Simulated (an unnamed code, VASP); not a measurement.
**One calculation of Ca3Ti, two programs**

```
Ca Ti
1.0
     5.11600    0.00000    0.00000
     0.00000    5.11600    0.00000
     0.00000    0.00000    5.08736
Ca Ti
3 1
Direct
  0.00000 0.50000 0.50000
  0.50000 0.00000 0.50000
  0.50000 0.50000 0.00000
  0.00000 0.00000 0.00000
```

Alike in both runs: functional PBE; k mesh 4 × 4 × 4; occupations gaussian, width 0.1 eV; no spin polarisation.

The unnamed code relaxed the structure, and its values are those at the end. VASP's run is a single point on that final structure, the one shown.

|  | VASP | unnamed code |
| --- | --- | --- |
| version | VASP 6.6.1 | unnamed code |
| potentials or method | VASP PAW PBE potentials, release 64 (Ca_sv, Ti_sv) | scalar-relativistic, plane waves, PAW |
| plane-wave cutoff (eV) | 520 | 420 |
| valence electrons in the cell | 42 | 42 |

|  | VASP | unnamed code | unnamed code less VASP |
| --- | --- | --- | --- |
| gap on the k mesh at the Fermi level (eV) | none | none | - |
| pressure (GPa) | 0.1 | 0.1 | -0.01 |

A gap of «none» marks a metal or a gap that the smearing closes.

Time and hardware:

|  | unnamed code | VASP |
| --- | --- | --- |
| wall time | 52 s | not given |
| run on | 1 thread | 1 core |
| processor | AMD EPYC (Zen 3) | virtual AMD Turin |
| launch command | `dft run input.yaml --threads 1 --pin off --max-ram 2560MiB --backend cpu --events-out ev --progress --plain --runs-dir out` | `mpirun -np 1 vasp_std > vasp.out` |

Each run was timed once on a shared host, so it is rough. The unnamed code's time covers its whole relaxation, of 7 steps. The unnamed code was a development build. These times show the scale of the cost.
